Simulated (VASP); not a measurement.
# BeSe (F-43m) in VASP: elastic constants with r2SCAN

Aim: the elastic constants of BeSe with r2SCAN.

All numbers are computed with VASP 6.6.1; they aren't measurements. Logs are shortened: lines on timing, memory, paths and dates and some standing lists are left out, and cuts for length are marked.

### Step 1. The cell of the first run

It takes space group F-43m (No. 216, cubic). Conventional cell: a = 5.083 Å, b = 5.083 Å, c = 5.083 Å, α = 90.00°, β = 90.00°, γ = 90.00°. Be (site symmetry -43m) has 4 Se at 2.20 Å within 2.9 Å. Within 2.9 Å of Se (site symmetry -43m) lie 4 Be at 2.20 Å.

### Step 2. Elastic constants, r2SCAN

File INCAR:

```
PREC     = Accurate       # precision mode
ENCUT    = 660            # plane-wave cutoff, eV
EDIFF    = 1E-8           # SCF threshold, eV
ISMEAR   = 0              # smearing method
SIGMA    = 0.01           # smearing width, eV
LREAL    = False          # projectors in reciprocal space
LASPH    = True           # aspherical terms in the spheres
NELM     = 120            # most SCF steps
ALGO     = Normal         # electronic algorithm
ISIF     = 3              # what is computed and relaxed
LWAVE    = False          # write WAVECAR
LCHARG   = True           # write CHGCAR
METAGGA  = R2SCAN         # meta-GGA
LMIXTAU  = True         
IBRION   = 6              # ionic algorithm
NFREE    = 2            
POTIM    = 0.015          # step
NSW      = 1              # ionic steps
GGA_COMPAT= False
```

File KPOINTS:

```
regular mesh
0
Gamma
  8 8 8
```

File POSCAR:

```
BeSe
1.0
    0.0000000000      2.5416634834      2.5416634834
    2.5416634834      0.0000000000      2.5416634834
    2.5416634834      2.5416634834      0.0000000000
Be Se
1 1
Direct
    0.0000000000      0.0000000000      0.0000000000
    0.7500000000      0.7500000000      0.7500000000
```

Potentials or basis: VASP PAW PBE potentials, release 64 (Be, Se).

Launch:

```sh
$ cat potpaw_PBE.64/Be/POTCAR potpaw_PBE.64/Se/POTCAR > POTCAR
$ mpirun -np 1 vasp_std > vasp.out
```

OUTCAR:

```text
PREC = Accurate
   ENCUT = 660
   EDIFF = 1E-8
   ISMEAR = 0
   LREAL = False
   LASPH = True
   NELM = 120
   ISIF = 3
   METAGGA = R2SCAN
   IBRION = 6
   NFREE = 2
   POTIM = 0.015
   NSW = 1

 ion  position               nearest neighbor table
   1  0.000  0.000  0.000-   2 2.20   2 2.20   2 2.20   2 2.20
   2  0.750  0.750  0.750-   1 2.20   1 2.20   1 2.20   1 2.20

  LATTYP: Found a face centered cubic cell.
 ALAT       =     5.0833269668

  Lattice vectors:

 A1 = (   0.0000000000,   2.5416634834,   2.5416634834)
 A2 = (   2.5416634834,   0.0000000000,   2.5416634834)
 A3 = (   2.5416634834,   2.5416634834,   0.0000000000)

Analysis of symmetry for initial positions (statically):
=====================================================================
 Subroutine PRICEL returns:
 Original cell was already a primitive cell.

 Routine SETGRP: Setting up the symmetry group for a
 face centered cubic supercell.

 Subroutine GETGRP returns: Found 24 space group operations
 (whereof 24 operations were pure point group operations)
 out of a pool of 48 trial point group operations.

The static configuration has the point symmetry T_d .

Analysis of symmetry for dynamics (positions and initial velocities):
=====================================================================
 Subroutine PRICEL returns:
 Original cell was already a primitive cell.

 Routine SETGRP: Setting up the symmetry group for a
 face centered cubic supercell.

 Subroutine GETGRP returns: Found 24 space group operations
 (whereof 24 operations were pure point group operations)
 out of a pool of 48 trial point group operations.

The dynamic configuration has the point symmetry T_d .

 Subroutine INISYM returns: Found 24 space group operations
 (whereof 24 operations are pure point group operations),
 and found     1 'primitive' translations

----------------------------------------------------------------------------------------

                                     Primitive cell

  volume of cell :      32.8386

  direct lattice vectors                    reciprocal lattice vectors
     0.000000000  2.541663483  2.541663483    -0.196721558  0.196721558  0.196721558
     2.541663483  0.000000000  2.541663483     0.196721558 -0.196721558  0.196721558
     2.541663483  2.541663483  0.000000000     0.196721558  0.196721558 -0.196721558

  length of vectors
     3.594454969  3.594454969  3.594454969     0.340731733  0.340731733  0.340731733

  position of ions in fractional coordinates (direct lattice)
     0.000000000  0.000000000  0.000000000
     0.750000000  0.750000000  0.750000000

  ion indices of the primitive-cell ions
   primitive index   ion index
                 1           1
                 2           2

----------------------------------------------------------------------------------------

 KPOINTS: regular mesh

Automatic generation of k-mesh.
 Grid dimensions read from file:
 generate k-points for:    8    8    8

 Generating k-lattice:

  Cartesian coordinates                     Fractional coordinates (reciprocal lattice)
    -0.024590195  0.024590195  0.024590195     0.125000000  0.000000000  0.000000000
     0.024590195 -0.024590195  0.024590195     0.000000000  0.125000000  0.000000000
     0.024590195  0.024590195 -0.024590195     0.000000000  0.000000000  0.125000000

  Length of vectors
     0.042591467  0.042591467  0.042591467

  Shift w.r.t. Gamma in fractional coordinates (k-lattice)
     0.000000000  0.000000000  0.000000000

 Subroutine IBZKPT returns following result:
 ===========================================

 Found     29 irreducible k-points:

 Following reciprocal coordinates:
            Coordinates               Weight
  0.000000  0.000000  0.000000      1.000000
  0.125000  0.000000  0.000000      8.000000
  0.250000  0.000000  0.000000      8.000000
  0.375000  0.000000  0.000000      8.000000
  0.500000  0.000000  0.000000      4.000000
  0.125000  0.125000  0.000000      6.000000
[... 16 lines left out ...]
  0.500000  0.250000  0.125000     48.000000
[... 41 lines left out ...]
  volume/ion in A,a.u.               =      16.42       110.80
  Fermi-wavevector in a.u.,A,eV,Ry     =   1.022453  1.932156 14.223674  1.045411
  Thomas-Fermi vector in A             =   2.156133
   LORBIT       =      0    0 simple, 1 ext, 2 COOP (PROOUT), +10 PAW based schemes
   METAGGA = R2SCAN    functional components
   LHFCALC =     F    Hartree Fock is set to
   AEXX    =    0.0000 exact exchange contribution
   IVDW    =     0    specifies the selected vdW correction
   LEPSILON=     F    determine dielectric tensor
   LRPA    =     F    only Hartree local field effects (RPA)
 finite differences with symmetry
 non-spin polarized calculation
 Gauss-broadening in eV      SIGMA  =   0.01
  energy-cutoff  :      660.00
  volume of cell :       32.84
 maximum number of plane-waves:      1283
   NGX = 15   NGY = 15   NGZ = 15

--------------------------------------- Ionic step        1  -------------------------------------------

 number of electron       7.9999999 magnetization

 Free energy of the ion-electron system (eV)
  ---------------------------------------------------
  ext. energy  EPLUGINS =         0.00000000
  ---------------------------------------------------
  free energy    TOTEN  =       -20.50820789 eV

  energy without entropy =      -20.50820789  energy(sigma->0) =      -20.50820789

------------------------ aborting loop because EDIFF is reached ----------------------------------------

  FORCE on cell =-STRESS in cart. coord.  units (eV):
  Direction    XX          YY          ZZ          XY          YZ          ZX
  --------------------------------------------------------------------------------------
  -------------------------------------------------------------------------------------
  Total        0.8807968      0.8807968      0.8807968     -0.0000000      0.0000000      0.0000000
  in kB       42.9736402     42.9736402     42.9736402     -0.0000000      0.0000000      0.0000000
  external PRESSURE =      42.9736402 kB  Pullay stress =       0.0000000 kB
[... 89 lines left out ...]
  FREE ENERGIE OF THE ION-ELECTRON SYSTEM (eV)
  ---------------------------------------------------
  free  energy   TOTEN  =       -20.4913706044 eV

  energy  without entropy=      -20.4913706044  energy(sigma->0) =      -20.49137060

 E-fermi :   3.4683     XC(G=0):  -9.9427

 val. band max:        3.3444389061   @ k =   0.0000   0.0000   0.0000
 cond. band min:       6.3339367429   @ k =   0.5000   0.0000   0.5000
 fundamental gap:      2.9894978368
 Fermi energy:         3.4683186716

 k-point     1 :       0.0000    0.0000    0.0000
  band No.  band energies     occupation
      1     -11.1595      2.00000
      2       3.2566      2.00000
      3       3.3444      2.00000
      4       3.3444      2.00000
      5       8.6056      0.00000
      6       8.8915      0.00000
      7       8.8915      0.00000
      8       8.9163      0.00000
[... 243 lines left out ...]
 k-point    24 :      -0.3750    0.2500    0.1250
  band No.  band energies     occupation
      1      -9.4369      2.00000
      2      -2.1694      2.00000
      3       0.3059      2.00000
      4       1.3741      2.00000
      5       9.4117      0.00000
      6       9.7406      0.00000
      7      12.4191      0.00000
      8      13.9152      0.00000

 [... further k-points ...]

[... ionic steps 4 to 14 ...]

--------------------------------------- Ionic step       15  -------------------------------------------

 number of electron       7.9999999 magnetization

------------------------ aborting loop because EDIFF is reached ----------------------------------------
[... 67 lines left out ...]
--------------------------------------- Ionic step       17  -------------------------------------------

 number of electron       8.0000000 magnetization

 Free energy of the ion-electron system (eV)
  ---------------------------------------------------
  ext. energy  EPLUGINS =         0.00000000
  ---------------------------------------------------
  free energy    TOTEN  =       -20.50727600 eV

  energy without entropy =      -20.50727600  energy(sigma->0) =      -20.50727600

 E-fermi :   3.6359     XC(G=0): -10.0066

 val. band max:        3.5134634939   @ k =   0.0000   0.0000   0.0000
 cond. band min:       6.4823453868   @ k =   0.5000   0.5000   0.0000
 fundamental gap:      2.9688818929
 Fermi energy:         3.6358859315

 k-point     1 :       0.0000    0.0000    0.0000
  band No.  band energies     occupation
      1     -11.1177      2.00000
      2       3.4088      2.00000
      3       3.4625      2.00000
      4       3.5135      2.00000
      5       8.8733      0.00000
      6       9.0140      0.00000
      7       9.0393      0.00000
      8       9.0648      0.00000
[... 282 lines left out ...]
  FREE ENERGIE OF THE ION-ELECTRON SYSTEM (eV)
  ---------------------------------------------------
  free  energy   TOTEN  =       -20.5072760026 eV

  energy  without entropy=      -20.5072760026  energy(sigma->0) =      -20.50727600

 INTERNAL STRAIN TENSORS FROM STRAINED CELLS
 ============================================

 INTERNAL STRAIN TENSOR FOR ION    1 for displacements in x,y,z  (eV/Angst):
          X           Y           Z          XY          YZ          ZX
  --------------------------------------------------------------------------------
  x     0.00000    -0.00000     0.00000     0.00000    -5.20080     0.00000
  y     0.00000     0.00000     0.00000     0.00000    -0.00000    -5.20076
  z     0.00000     0.00000    -0.00000    -5.20148     0.00000    -0.00000

 INTERNAL STRAIN TENSORS FROM DISPLACED ATOMS
 ============================================

 INTERNAL STRAIN TENSOR FOR ION    1 for displacements in x,y,z  (eV/Angst):
          X           Y           Z          XY          YZ          ZX
  --------------------------------------------------------------------------------
  x     0.00000    -0.00000    -0.00000     0.00000    -5.20587     0.00000
  y     0.00000     0.00000     0.00000     0.00000     0.00000    -5.20587
  z    -0.00000    -0.00000     0.00000    -5.20587     0.00000     0.00000

 INTERNAL STRAIN TENSOR FOR ION    2 for displacements in x,y,z  (eV/Angst):
          X           Y           Z          XY          YZ          ZX
  --------------------------------------------------------------------------------
  x     0.00000    -0.00000    -0.00000     0.00000     5.20741     0.00000
  y    -0.00000     0.00000    -0.00000     0.00000     0.00000     5.20741
  z    -0.00000    -0.00000     0.00000     5.20741     0.00000     0.00000

 Eigenvectors and eigenvalues of the dynamical matrix
 ----------------------------------------------------

   1 f  =   15.831182 THz    99.470252 2PiTHz  528.071401 cm-1    65.472480 meV
             X         Y         Z           dx          dy          dz
      0.000000  0.000000  0.000000     0.947404    0.000000    0.000000
      3.812495  3.812495  3.812495    -0.320039    0.000000    0.000000
[... 21 lines left out ...]
   6 f/i=    0.000702 THz     0.004413 2PiTHz    0.023427 cm-1     0.002905 meV
             X         Y         Z           dx          dy          dz
      0.000000  0.000000  0.000000    -0.307626    0.088204   -0.003372
      3.812495  3.812495  3.812495    -0.910658    0.261108   -0.009981

--------------------------------------------------------------------------------------------------------

 ELASTIC MODULI CONTR FROM IONIC RELAXATION (kBar)
 Direction    XX          YY          ZZ          XY          YZ          ZX
 --------------------------------------------------------------------------------
 XX          -0.0000     -0.0000     -0.0000      0.0000      0.0000      0.0000
 YY          -0.0000     -0.0000     -0.0000      0.0000      0.0000      0.0000
 ZZ          -0.0000     -0.0000     -0.0000      0.0000      0.0000      0.0000
 XY           0.0000      0.0000      0.0000   -159.4554      0.0000      0.0000
 YZ           0.0000      0.0000      0.0000      0.0000   -159.4554      0.0000
 ZX           0.0000      0.0000      0.0000      0.0000      0.0000   -159.4554
 --------------------------------------------------------------------------------

 TOTAL ELASTIC MODULI (kBar)
 Direction    XX          YY          ZZ          XY          YZ          ZX
 --------------------------------------------------------------------------------
 XX        1479.8587    637.1265    637.1265     -0.0000      0.0000      0.0000
 YY         637.1265   1479.8587    637.1265      0.0000     -0.0000      0.0000
 ZZ         637.1265    637.1265   1479.8587      0.0000     -0.0000      0.0000
 XY          -0.0000      0.0000      0.0000    765.6864      0.0000      0.0000
 YZ           0.0000     -0.0000     -0.0000      0.0000    765.6864      0.0000
 ZX           0.0000      0.0000      0.0000      0.0000      0.0000    765.6864
 --------------------------------------------------------------------------------
```

It took 52 min on 1 thread of Oxide Virtual Turin-like, shared host; peak memory 0.24 GiB.

Results:

- Elastic constants C11, C12, C44: 152, 68, 77 GPa
- Voigt bulk modulus: 96 GPa
- Highest phonon frequency at Γ, LO-TO splitting left out: 528 cm⁻¹

Phonon frequencies in cm⁻¹ (negative: imaginary):
| q point | frequencies |
| --- | --- |
| (0.000, 0.000, 0.000) | 0 0 0 528 528 528 |

Elastic tensor in Voigt notation (GPa, in the Cartesian axes of the cell as first typed):
```
152  68  68   0   0   0
 68 152  68   0   0   0
 68  68 152   0   0   0
  0   0   0  77   0   0
  0   0   0   0  77   0
  0   0   0   0   0  77
```

Clamped-ion elastic tensor (GPa):
```
152  68  68   0   0   0
 68 152  68   0   0   0
 68  68 152   0   0   0
  0   0   0  93   0   0
  0   0   0   0  93   0
  0   0   0   0   0  93
```

On the elastic constants: the cell is under a pressure of 4.3 GPa, the mean of the first three numbers on the first "in kB" line of OUTCAR. With IBRION = 6, VASP's tables follow a convention in which the nine constants of the upper-left block (C11, C12, …, C33) lack the cell's pressure, while stability, moduli and sound speeds follow from the slopes of stress against strain, which include it. So 4.3 GPa was added to those nine, and the others, such as C44, are unchanged. That makes C11 152 GPa in place of 148, and the Voigt bulk modulus 96 GPa in place of 92. The table in the OUTCAR excerpt is as VASP printed it.

Caveat: the cell is under stress, which shifts elastic constants; the PAW data sets were made with another functional, which shifts forces and pressure a little.
